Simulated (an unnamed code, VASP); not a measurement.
Be2Pt: VASP beside the unnamed code

```xyz
6
Lattice="-2.6446 2.6446 2.2014 2.6446 -2.6446 2.2014 2.6446 2.6446 -2.2014" Properties=species:S:1:pos:R:3 pbc="T T T"
Be    0.8833    3.5279    0.0000
Be    1.7613    0.8833    0.0000
Be    1.7613   -0.8833    2.2014
Be    0.8833    1.7613    2.2014
Pt    0.0000    0.0000    1.1007
Pt    0.0000    0.0000    3.3021
```

Alike in both runs: task single point; functional PBE; k mesh 6 × 6 × 6; occupations gaussian, width 0.1 eV; no spin polarisation.

|  | VASP | unnamed code |
| --- | --- | --- |
| version | VASP 6.6.1 | unnamed code |
| potentials or method | VASP PAW PBE potentials, release 64 (Be, Pt) | scalar-relativistic, plane waves, PAW |
| plane-wave cutoff (eV) | 600 | 420 |
| valence electrons in the cell | 28 | 44 |

|  | VASP | unnamed code | unnamed code less VASP |
| --- | --- | --- | --- |
| gap on the k mesh at the Fermi level (eV) | none | none | - |
| rms of the force components (eV/Å) | 0.231 | 0.226 | -0.0050 |

Atom by atom the forces differ by 0.005 eV/Å (rms over components). A gap of «none» marks a metal or a gap that the smearing closes. VASP's potentials hold 28 valence electrons a cell and the unnamed code's 44, so a difference there can come from the potentials and not from the codes.

Spin-orbit coupling is off throughout.

Cost of the runs:

- unnamed code: 2.7 s of wall time on 1 thread of an Intel Xeon Platinum 8488C (Sapphire Rapids), started by `dft run input.yaml --threads 1 --pin off --max-ram 2560MiB --backend cpu --events-out ev --progress --plain --runs-dir out`.

Each time is that of a single run on a host shared with other jobs, which can slow it. A run may also have computed things that aren't shown. The unnamed code was a development build. These times show the scale of the cost.
